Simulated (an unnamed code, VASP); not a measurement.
NbInS4: VASP beside the unnamed code

```
Nb In S
1.0
     0.00000    3.81891    3.81891
     3.81891    0.00000    3.81891
     3.81891    3.81891    0.00000
Nb In S
1 1 4
Cartesian
  5.7284 5.7284 5.7284
  0.0000 0.0000 0.0000
  2.8735 4.7643 4.7643
  2.8735 2.8735 2.8735
  4.7643 2.8735 4.7643
  4.7643 4.7643 2.8735
```

Change from the starting cell: species swapped into the MgBe4Cu type (F-43m, No. 216).

Alike in both runs: functional PBE; k mesh 4 × 4 × 4; occupations gaussian, width 0.1 eV; collinear spin.

The unnamed code relaxed the structure, and its values are those at the end. VASP's run is a single point on that final structure, the one shown.

|  | VASP | unnamed code |
| --- | --- | --- |
| version | VASP 6.6.1 | unnamed code |
| potentials or method | VASP PAW PBE potentials, release 64 (Nb_sv, In_d, S) | scalar-relativistic, plane waves, PAW |
| plane-wave cutoff (eV) | 520 | 420 |
| valence electrons in the cell | 50 | 50 |

The unnamed code gave:

| Property | Result |
| --- | --- |
| gap on the k mesh at the Fermi level (eV) | none |
| pressure (GPa) | -0.3 |
| rms of the force components (eV/Å) | 0.016 |
| net moment per atom (μB) | 0.33 |
| size of the moment on the site where the two differ most (μB) | 1.68 |

Question: Which values does VASP return?

Answer: gap on the k mesh at the Fermi level (eV): none; pressure (GPa): -0.4; rms of the force components (eV/Å): 0.015; net moment per atom (μB): 0.33; size of the moment on the site where the two differ most (μB): 1.54.

Site moments also hang on the region over which each program counts them. A gap of «none» marks a metal or a gap that the smearing closes. With one functional, cell and mesh, what is left measures potentials, basis and numerics. The unnamed code's warnings: no starting moments.

How long it took:

- unnamed code: 46 s of wall time on 1 thread of an Intel Xeon at 2.7 GHz, started by `dft run input.yaml --threads 1 --pin off --max-ram 2560MiB --backend cpu --events-out ev --progress --plain --runs-dir out`.

Each time is that of a single run on a shared host, so it is rough. The unnamed code's time covers its whole relaxation, of 5 steps. The unnamed code was a development build.
